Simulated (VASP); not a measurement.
# Sn31O64 (a cell with a defect) in VASP: single point with PBE

Aim: the single point of Sn31O64 (a cell with a defect) with PBE.

All numbers are computed with VASP 6.6.1; they aren't measurements. Logs are shortened: lines on timing, memory, paths and dates and some standing lists are left out, and cuts for length are marked.

## (1) The cell of the first run

The cell holds a defect, 95 atoms: a = 11.626 Å, b = 11.626 Å, c = 13.654 Å, α = 54.04°, β = 54.04°, γ = 71.92°.

## (2) Single point, PBE

Contents of INCAR:

```
SYSTEM = Sn31O64
PREC = Accurate
ENCUT = 520
EDIFF = 1E-6
ISMEAR = -1
SIGMA = 0.01
LREAL = Auto
LASPH = .True.
NELM = 120
ALGO = Normal
ISIF = 2
LWAVE = .False.
LCHARG = .False.
GGA = PE
NELECT = 822.0
NBANDS = 462
GGA_COMPAT = .False.
```

Contents of KPOINTS:

```
regular mesh
0
Gamma
  1 1 1
  0 0 0
```

Contents of POSCAR:

```
Sn31O64
1.0
    0.0000000000      9.6549200600      6.4759066800
    9.6549200600      0.0000000000      6.4759066800
    9.6549200600      9.6549200600      0.0000000000
Sn O
31 64
Direct
    0.1282122497      0.1283277349      0.1183111793
    0.3723861543      0.3725396512      0.3807565910
    0.0094897940      0.0096753988     -0.0096723952
    0.2502940934      0.2504540119      0.2495334525
    0.1282112356      0.1283471248      0.6250118833
    0.3723902738      0.3725262666      0.8741029054
    0.0007024522      0.0008628885      0.4991329654
    0.4910596336      0.4912363311      0.5087471944
    0.1244421416      0.6267399307      0.1242993275
    0.3761047066      0.8741718030      0.3747360000
    0.0006912576      0.5000204049     -0.0020546040
    0.2502892630      0.7504299135      0.2495237826
    0.1296358152      0.6222417582      0.6239359342
    0.3708277606      0.8786680088      0.8751181328
    0.0006649131      0.5000333150      0.5010975012
    0.2502794593      0.7504279815      0.7495203257
    0.6265599094      0.1246252513      0.1242804864
    0.8739846747      0.3762734590      0.3747296518
    0.4999240969      0.0007908084     -0.0020626988
    0.7502893898      0.2504296323      0.2495212705
    0.6220637716      0.1298289348      0.6239422984
    0.8784855761      0.3710228556      0.8751084355
    0.4999231374      0.0007922311      0.5011016188
    0.7502814194      0.2504190725      0.7495168089
    0.6243690194      0.6244876118      0.1253291609
    0.8762416737      0.8763702092      0.3737488933
    0.4998697429      0.5000492368     -0.0000487221
    0.7502643783      0.7504459438      0.2495515642
    0.6243424508      0.6244808259      0.6256396231
    0.8762568303      0.8763775977      0.8734096501
    0.7502726830      0.7504739275      0.7495398385
    0.0278308451      0.2223106532      0.3747940317
    0.2784182024      0.4729230754      0.1242489327
    0.2221615499      0.0279402629      0.3748636936
    0.4728061221      0.2785834887      0.1242457399
   -0.0006212026     -0.0005015745      0.1557833366
    0.2501981030      0.2504916321      0.3987171610
    0.0020975975      0.0021733102      0.3440954294
    0.2502842020      0.2504723963      0.1003793953
    0.0131726693      0.2195448596      0.8834706945
    0.2812030421      0.4876423484      0.6154350395
    0.2193439288      0.0133302085      0.8835432970
    0.4874548058      0.2813722088      0.6155386870
    0.0021038938      0.0021995963      0.6514391662
    0.2502327165      0.2504675191      0.9084043235
   -0.0006386425     -0.0005221216      0.8451740658
    0.2503182656      0.2504678266      0.5906848654
    0.0277910175      0.7221737735      0.3739914909
    0.2798831621      0.9701836471      0.1241806702
    0.2207043370      0.5306965463      0.3748526395
    0.4727826566      0.7786601762      0.1251350853
    0.0006882332      0.5000472098      0.1524034538
    0.2462759639      0.7589845072      0.3992825660
    0.0006961953      0.5000265854      0.3466214396
    0.2542764350      0.7418931083      0.0997854297
    0.0278020717      0.7221549984      0.8757573514
    0.2798815341      0.9701841941      0.6254915757
    0.2207199890      0.5306768795      0.8735452079
    0.4727683285      0.7786604521      0.6232112274
   -0.0061002849      0.5068221390      0.6526890667
    0.2542476622      0.7419065937      0.9038260381
   -0.0060740316      0.5067798262      0.8463232465
    0.2463212936      0.7589339273      0.5952181443
    0.5305349256      0.2208298238      0.3748497845
    0.7785488678      0.4729168189      0.1250222592
    0.7220487350      0.0279325788      0.3739426284
    0.9700375070      0.2799859106      0.1242415688
    0.4998148091      0.0009311343      0.1523834443
    0.7587844528      0.2464933132      0.3992622147
    0.4998290968      0.0009017136      0.3466243124
    0.7417748727      0.2544050166      0.0997635294
    0.5305312280      0.2208403159      0.8734942757
    0.7785153617      0.4729163529      0.6232166999
    0.7220458537      0.0279377764      0.8758205091
    0.9700267070      0.2800059757      0.6255201131
    0.5066511861     -0.0059026175      0.6527032084
    0.7417387847      0.2544386340      0.9038037886
    0.5066153958     -0.0059329184      0.8463401874
    0.7588548587      0.2464394301      0.5952016140
    0.5292697139      0.7217481590      0.3744000157
    0.7790003790      0.9714627700      0.1246776365
    0.7215241989      0.5294365391      0.3744402352
    0.9712839454      0.7792144111      0.1246762422
    0.4985152806      0.4986627702      0.1550106897
    0.7503173056      0.7504096937      0.4038226490
    0.5012429354      0.5013376021      0.3433099920
    0.7503370326      0.7504166811      0.0952544326
    0.5282829847      0.7219728328      0.8747710972
    0.7787963597      0.9724486104      0.6242690117
    0.7218080011      0.5284626405      0.8748148507
    0.9722628380      0.7789521748      0.6243276986
    0.5011875232      0.5013930143      0.6539185710
    0.7502531358      0.7504757166      0.9030277719
    0.4985773488      0.4986087317      0.8476464334
    0.7502803089      0.7504449918      0.5960592691
```

Potentials or basis: VASP PAW PBE potentials, release 64 (Sn_d, O).

Started as:

```console
$ cat potpaw_PBE.64/Sn_d/POTCAR potpaw_PBE.64/O/POTCAR > POTCAR
$ mpirun -np 1 vasp_gam > vasp.out
```

OUTCAR:

```text
SYSTEM = Sn31O64
   PREC = Accurate
   ENCUT = 520
   EDIFF = 1E-6
   ISMEAR = -1
   LREAL = Auto
   LASPH = .True.
   NELM = 120
   ISIF = 2
   GGA = PE
   NELECT = 822.0

 ion  position               nearest neighbor table
   1  0.128  0.128  0.118-  45 1.98  36 2.08  49 2.12  67 2.12  38 2.13  39 2.13   6 3.16  26 3.26
                             3 3.70  11 3.76  19 3.76
   2  0.372  0.373  0.381-  47 1.98  86 2.08  50 2.12  64 2.12  84 2.13  37 2.13   5 3.16  25 3.26
                             8 3.70  15 3.76  23 3.76
   3  0.009  0.010  0.990-  42 1.97  40 1.97  36 2.12  46 2.12  83 2.18  81 2.18  28 3.36  14 3.68
                            22 3.68   5 3.70   1 3.70
   4  0.250  0.250  0.250-  39 2.04  37 2.04  32 2.10  33 2.10  35 2.10  34 2.10  27 3.23   7 3.23
[... 117 lines left out ...]
  94  0.499  0.499  0.848-  29 2.09  27 2.10   6 2.13
  95  0.750  0.750  0.596-  26 2.10  31 2.10  29 2.10

  LATTYP: Found a body centered tetragonal cell.
 ALAT       =    13.6541188925
 C/A-ratio  =     0.9485645659

  Lattice vectors:

 A1 = (   0.0000000000,  -9.6549200600,  -6.4759066800)
 A2 = (   0.0000000000,   9.6549200600,  -6.4759066800)
 A3 = (   9.6549200600,   0.0000000000,   6.4759066800)

Analysis of symmetry for initial positions (statically):
=====================================================================
 Subroutine PRICEL returns:
 Original cell was already a primitive cell.

 Routine SETGRP: Setting up the symmetry group for a
 body centered tetragonal supercell.

 Subroutine GETGRP returns: Found  1 space group operations
 (whereof  1 operations were pure point group operations)
 out of a pool of 16 trial point group operations.

The static configuration has the point symmetry C_1 .

Analysis of symmetry for dynamics (positions and initial velocities):
=====================================================================
 Subroutine PRICEL returns:
 Original cell was already a primitive cell.

 Routine SETGRP: Setting up the symmetry group for a
 body centered tetragonal supercell.

 Subroutine GETGRP returns: Found  1 space group operations
 (whereof  1 operations were pure point group operations)
 out of a pool of 16 trial point group operations.

The dynamic configuration has the point symmetry C_1 .

 Subroutine INISYM returns: Found  1 space group operations
 (whereof  1 operations are pure point group operations),
 and found     1 'primitive' translations

----------------------------------------------------------------------------------------

                                     Primitive cell

  volume of cell :    1207.3354

  direct lattice vectors                    reciprocal lattice vectors
     0.000000000  9.654920060  6.475906680    -0.051787068  0.051787068  0.077209266
     9.654920060  0.000000000  6.475906680     0.051787068 -0.051787068  0.077209266
     9.654920060  9.654920060  0.000000000     0.051787068  0.051787068 -0.077209266

  length of vectors
    11.625611756 11.625611756 13.654118892     0.106419319  0.106419319  0.106419319

  position of ions in fractional coordinates (direct lattice)
     0.128212250  0.128327735  0.118311179
     0.372386154  0.372539651  0.380756591
     0.009489794  0.009675399  0.990327605
[... 216 lines left out ...]

 Following reciprocal coordinates:
            Coordinates               Weight
   k-points           NKPTS =      1   k-points in BZ     NKDIM =      1   number of bands    NBANDS=    462
   number of dos      NEDOS =    301   number of ions     NIONS =     95
   total plane-waves  NPLWV = 874800
   dimension x,y,z NGX =    90 NGY =   90 NGZ =  108
   dimension x,y,z NGXF=   180 NGYF=  180 NGZF=  216
   ions per type =              31  64
   NGX,Y,Z   is equivalent  to a cutoff of  12.87, 12.87, 13.15 a.u.
   NGXF,Y,Z  is equivalent  to a cutoff of  25.74, 25.74, 26.30 a.u.
 SYSTEM =  Sn31O64
   PREC   = accura    normal or accurate (medium, high low for compatibility)
   ISTART =      0    job   : 0-new  1-cont  2-samecut
   ICHARG =      2    charge: 1-file 2-atom 10-const
   ISPIN  =      1    spin polarized calculation?
   LNONCOLLINEAR =      F non collinear calculations
   LSORBIT =      F    spin-orbit coupling
   LASPH  =      T    aspherical Exc in radial PAW
   ENCUT  =  520.0 eV  38.22 Ry    6.18 a.u.  21.62 21.62 25.39*2*pi/ulx,y,z
   NELM   =    120;   NELMIN=  2; NELMDL= -5     # of ELM steps
   EDIFF  = 0.1E-05   stopping-criterion for ELM
   LREAL  =      T    real-space projection
   EDIFFG = 0.1E-04   stopping-criterion for IOM
   NSW    =      0    number of steps for IOM
   IBRION =     -1    ionic relax: 0-MD 1-quasi-New 2-CG
   NFREE  =      0    steps in history (QN), initial steepest desc. (CG)
   ISIF   =      2    stress and relaxation
   ISYM   =      2    0-nonsym 1-usesym 2-fastsym
   POTIM  = 0.5000    time-step for ionic-motion
   TEBEG  =    0.0;   TEEND  =   0.0 temperature during run
   PSTRESS=    0.0 pullay stress
   NELECT =     822.0000    total number of electrons
   NUPDOWN=      -1.0000    fix difference up-down
   EMIN   =  10.00;   EMAX   =-10.00  energy-range for DOS
   EFERMI =   0.00;   METHOD = LEGACY
   ISMEAR =    -1;   SIGMA  =   0.01  broadening in eV -4-tet -1-fermi 0-gaus
   EFERMI_NEDOS =   21; number of points for ismear=-14 and -15
   IALGO  =     38    algorithm
   IMIX   =      4    mixing-type and parameters
     AMIX     =   0.40;   BMIX     =  1.00
     AMIX_MAG =   1.60;   BMIX_MAG =  1.00
  volume/ion in A,a.u.               =      12.71        85.76
  Fermi-wavevector in a.u.,A,eV,Ry     =   1.440200  2.721583 28.220876  2.074176
  Thomas-Fermi vector in A             =   2.558971
   LORBIT       =      0    0 simple, 1 ext, 2 COOP (PROOUT), +10 PAW based schemes
   GGA     = PE    functional components
   LHFCALC =     F    Hartree Fock is set to
   AEXX    =    0.0000 exact exchange contribution
   IVDW    =     0    specifies the selected vdW correction
   LEPSILON=     F    determine dielectric tensor
   LRPA    =     F    only Hartree local field effects (RPA)
 non-spin polarized calculation
  energy-cutoff  :      520.00
  volume of cell :     1207.34
 maximum number of plane-waves:     16247
 NGX is ok and might be reduce to    90
   NGX = 43   NGY = 43   NGZ = 51

 number of electron     821.9999960 magnetization

 Free energy of the ion-electron system (eV)
  ---------------------------------------------------
  ext. energy  EPLUGINS =         0.00000000
  ---------------------------------------------------
  free energy    TOTEN  =      -558.65043547 eV

  energy without entropy =     -558.65043546  energy(sigma->0) =     -558.65043546

 E-fermi :   5.9365     XC(G=0): -10.9092

 val. band max:        5.7509231855   @ k =   0.0000   0.0000   0.0000
 cond. band min:       6.1221370852   @ k =   0.0000   0.0000   0.0000
 fundamental gap:      0.3712138997
 Fermi energy:         5.9365417846

 k-point     1 :       0.0000    0.0000    0.0000
  band No.  band energies     occupation
      1     -15.9602      2.00000
      2     -15.9365      2.00000
      3     -15.8638      2.00000
      4     -15.8477      2.00000
      5     -15.8352      2.00000
      6     -15.8114      2.00000
[... 415 lines left out ...]
    422       9.3609      0.00000
    423       9.4151      0.00000
 [bands above 423 left out]

------------------------ aborting loop because EDIFF is reached ----------------------------------------

  FORCE on cell =-STRESS in cart. coord.  units (eV):
  Direction    XX          YY          ZZ          XY          YZ          ZX
  --------------------------------------------------------------------------------------
  -------------------------------------------------------------------------------------
  Total       58.7860872     58.7743000     52.8279990      2.0335726      0.0717391      0.0840720
  in kB       78.0112424     77.9956005     70.1046461      2.6986237      0.0952004      0.1115666
  external PRESSURE =      75.3704963 kB  Pullay stress =       0.0000000 kB

 VOLUME and BASIS-vectors are now :
 -----------------------------------------------------------------------------
  energy-cutoff  :      520.00
  volume of cell :     1207.34
      direct lattice vectors                 reciprocal lattice vectors
     0.000000000  9.654920060  6.475906680    -0.051787068  0.051787068  0.077209266
     9.654920060  0.000000000  6.475906680     0.051787068 -0.051787068  0.077209266
     9.654920060  9.654920060  0.000000000     0.051787068  0.051787068 -0.077209266

 POSITION                                       TOTAL-FORCE (eV/Angst)
 -----------------------------------------------------------------------------------
      2.38128      2.38016      1.66133         0.009044      0.007297     -0.030562
      7.27301      7.27153      4.82407        -0.003196     -0.002838      0.029705
      9.65495      9.65316      0.12411        -0.000166     -0.001218     -0.006412
      4.82734      4.82579      3.24280        -0.001215      0.006111      0.000095
      7.27362      7.27231      1.66145        -0.007652     -0.008483     -0.031604
     12.03611     12.03479      4.82401         0.006980      0.004701      0.032246
[... 87 lines left out ...]
     12.99799     12.99768      6.45768         0.008971      0.005982     -0.003801
     13.00039     12.99880      9.71856         0.022422      0.022167     -0.003800
 -----------------------------------------------------------------------------------
    total drift:                                0.027502      0.016247      0.030507

  FREE ENERGIE OF THE ION-ELECTRON SYSTEM (eV)
  ---------------------------------------------------
  free  energy   TOTEN  =      -558.6504354672 eV

  energy  without entropy=     -558.6504354604  energy(sigma->0) =     -558.65043546
```

Run time: 44 min. Hardware: 1 thread of Intel Xeon 8259CL, shared host; peak memory 1.6 GiB.

Results:

```
Free energy   : -558.6504 eV
Largest force : 0.109 eV/Å
```

Forces on the atoms (eV/Å):
```
Sn   0.009  0.007 -0.031
Sn  -0.003 -0.003  0.030
Sn   0.000 -0.001 -0.006
Sn  -0.001  0.006  0.000
Sn  -0.008 -0.008 -0.032
Sn   0.007  0.005  0.032
Sn  -0.004  0.001  0.039
Sn   0.003  0.002  0.007
Sn   0.002  0.006 -0.001
Sn   0.005  0.000  0.000
Sn   0.000  0.011 -0.001
Sn   0.004  0.002 -0.001
Sn   0.016 -0.015 -0.001
Sn  -0.024  0.023  0.006
Sn  -0.011 -0.002  0.007
Sn  -0.002 -0.003  0.000
Sn   0.006  0.002  0.001
Sn   0.000  0.005  0.003
Sn   0.017 -0.003 -0.002
Sn   0.000 -0.001 -0.002
Sn  -0.016  0.017 -0.002
Sn   0.018 -0.021  0.007
Sn  -0.001 -0.016  0.005
Sn   0.004  0.000  0.002
Sn   0.001  0.003  0.000
Sn  -0.001 -0.002 -0.002
Sn  -0.002  0.002 -0.032
Sn   0.001  0.002  0.003
Sn   0.001  0.001  0.003
Sn   0.003  0.003 -0.004
Sn  -0.003  0.002 -0.003
O    0.024 -0.023 -0.005
O    0.020 -0.022  0.005
O   -0.017  0.015 -0.001
O   -0.016  0.015  0.001
O   -0.013 -0.014  0.000
O   -0.014 -0.010 -0.001
O    0.010  0.009  0.004
O    0.009  0.011  0.001
O   -0.009  0.007  0.023
O   -0.011  0.010 -0.029
O    0.006 -0.008  0.025
O    0.010 -0.010 -0.028
O   -0.010 -0.012  0.004
O   -0.078 -0.077 -0.001
O    0.011  0.012  0.002
O    0.073  0.074  0.002
O    0.018 -0.017 -0.003
O    0.021 -0.012 -0.009
O   -0.023  0.013  0.008
O   -0.020  0.016  0.005
O   -0.015 -0.017  0.002
O   -0.009 -0.028 -0.011
O    0.014  0.014 -0.001
O    0.005  0.022  0.012
O    0.021 -0.021 -0.005
O    0.019 -0.016 -0.010
O   -0.016  0.018  0.009
O   -0.018  0.025  0.007
O    0.016 -0.014 -0.001
O   -0.024 -0.007  0.010
O    0.016 -0.010 -0.002
O    0.027  0.008 -0.011
O    0.013 -0.022  0.010
O    0.018 -0.019  0.005
O   -0.016  0.020 -0.003
O   -0.012  0.021 -0.008
O   -0.018 -0.012  0.000
O   -0.027 -0.007 -0.013
O    0.011  0.016  0.001
O    0.024  0.008  0.011
O    0.019 -0.016  0.009
O    0.021 -0.017  0.006
O   -0.024  0.017 -0.005
O   -0.018  0.018 -0.010
O   -0.017  0.012 -0.003
O   -0.008 -0.025  0.009
O   -0.012  0.016 -0.001
O    0.006  0.024 -0.012
O   -0.007  0.004 -0.007
O   -0.003  0.005  0.005
O    0.001 -0.007 -0.005
O    0.002 -0.001  0.004
O   -0.011 -0.013 -0.003
O   -0.010 -0.012  0.001
O    0.011  0.012  0.000
O    0.009  0.008  0.000
O    0.028 -0.029 -0.003
O    0.033 -0.030 -0.001
O   -0.028  0.025 -0.002
O   -0.029  0.029 -0.001
O   -0.012 -0.011 -0.003
O   -0.023 -0.021 -0.001
O    0.009  0.006 -0.004
O    0.022  0.022 -0.004
```

Caveat: the k points lie up to 0.67 Å⁻¹ apart; the cell carries a net charge on a neutralising background, which shifts energy and pressure; the cell is charged against a uniform background, so pressure and absolute levels hang on convention; spin-orbit coupling is left out, which moves the levels of the heavy elements.
